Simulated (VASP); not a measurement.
Input of a VASP 6.6.1 run:

Contents of POSCAR:

```
H16SO10
1.0
    7.4180710000      0.0000000000      0.0000000000
    0.0000000000      7.4180710000      0.0000000000
    0.0000000000      0.0000000000      7.4180710000
O H S
10 16 1
Direct
    0.8962437809      0.5558857552      0.1167958624
    0.4989167669      0.5781422151      0.6453025322
    0.4533119190      0.8825474979      0.3822287492
    0.4834006037      0.0294550969      0.7758081582
    0.2713239062      0.1351294696      0.0570363913
    0.7257951562      0.2910190533      0.6942370867
    0.7579868136      0.6927272602      0.4029888633
    0.1631960654      0.8893686782      0.5641898008
    0.3160525155      0.5625047266      0.2075202570
    0.3855988976      0.2760151527      0.3809885346
    0.8024727722      0.4897904051      0.0537740876
    0.9769116526      0.5692585040      0.0127796027
    0.5927282173      0.6579068871      0.5811349069
    0.4423252352      0.5565463043      0.5343437667
    0.3282794139      0.8571905014      0.4268899556
    0.3972865722      0.9610989164      0.3002128181
    0.4346278163     -0.0156509691      0.6679094875
    0.5788432060      0.1131291410      0.7487256458
    0.1577229444      0.1048520566      0.0155835661
    0.3456019766      0.1514679490     -0.0579395910
    0.6573137410      0.3982302138      0.6608591371
    0.7500332634      0.2204211850      0.5934426888
    0.6466101497      0.7538617519      0.3536229297
    0.8173283863      0.6584461109      0.2885790659
    0.0690880419      0.8155085062      0.5430252690
    0.1249111797      1.0061915018      0.5231683547
    0.4059950356      0.3894678280      0.2242361929
```

INCAR.step1

```
SYSTEM = H16SO10
  PREC = Accurate
  ENCUT = 580
  ISMEAR = -1
  SIGMA = 0.05
  LREAL = .FALSE.
  LASPH = .TRUE.
  NELM = 120
  NBANDS = 60
  GGA = PE
  ALGO = Normal
  EDIFF = 1E-5
  LWAVE = .TRUE.
  LCHARG = .FALSE.
  GGA_COMPAT = .FALSE.
```

INCAR.step2

```
SYSTEM = H16SO10
  PREC = Accurate
  ENCUT = 580
  EDIFF = 1E-6
  ISMEAR = -1
  SIGMA = 0.05
  LREAL = .FALSE.
  LASPH = .TRUE.
  NELM = 120
  ALGO = Normal
  ISIF = 2
  LWAVE = .FALSE.
  LCHARG = .FALSE.
  METAGGA = R2SCAN
  LMIXTAU = .TRUE.
  IVDW = 12
  VDW_S6 = 1.0
  VDW_S8 = 0.78981345
  VDW_A1 = 0.49484001
  VDW_A2 = 5.73083694
  NBANDS = 60
  ISTART = 1
  GGA_COMPAT = .FALSE.
```

KPOINTS

```
Automatic mesh
0
G
  1 1 1
  0 0 0
```

Potentials or basis: VASP PAW PBE potentials, release 64 (O, H, S).

Run with:

```sh
$ cat potpaw_PBE.64/O/POTCAR potpaw_PBE.64/H/POTCAR potpaw_PBE.64/S/POTCAR > POTCAR
$ cp INCAR.step1 INCAR
$ mpirun -np 1 vasp_gam > vasp.out
$ cp INCAR.step2 INCAR
$ mpirun -np 1 vasp_gam > vasp.out
```

Problem. Predict the pressure.

Solution. 1.1 GPa.

Problem. Predict the dispersion energy per atom.

Solution. -0.014 eV.

Problem. Estimate the largest force.

Solution. 4.472 eV/Å.

Forces in eV/Å, atoms in the order of the input:
```
O    0.371 -0.673 -1.962
O    2.457  1.706 -0.300
O   -1.024 -0.622  0.691
O   -0.092  0.250  1.829
O    2.811  1.046 -0.543
O    0.219  0.552  2.002
O   -1.043  0.770 -1.099
O    2.625  2.488  0.724
O   -0.089 -1.045  0.601
O   -0.339  0.842  0.167
H   -0.380 -0.042  0.489
H    0.194  0.378  0.893
H   -0.640 -0.931  1.716
H   -1.678 -0.943 -1.066
H    0.996 -1.016  1.104
H    0.665  1.708 -2.163
H   -0.350 -0.471 -1.263
H    0.274  0.511 -0.281
H   -2.328 -0.542 -0.771
H   -0.585 -1.018  1.040
H   -0.460  0.157 -0.257
H    0.362 -0.647 -1.786
H    0.928 -0.120  0.806
H    0.160 -0.147  0.685
H   -3.459 -2.749 -0.685
H   -0.058  0.316  0.066
S    0.463  0.243 -0.638
```

Caveat: the k points lie up to 0.85 Å⁻¹ apart, too coarse for converged energies, forces and pressures; the atoms stand as in a frame of molecular dynamics; the PAW data sets were made with another functional, which shifts forces and pressure a little.

Timing: the r2SCAN+D3(BJ) single point behind this (27 atoms in its input) needed 4.1 min of wall time on one MPI rank of Intel Xeon 8481C. The host was shared, so the time is rough.
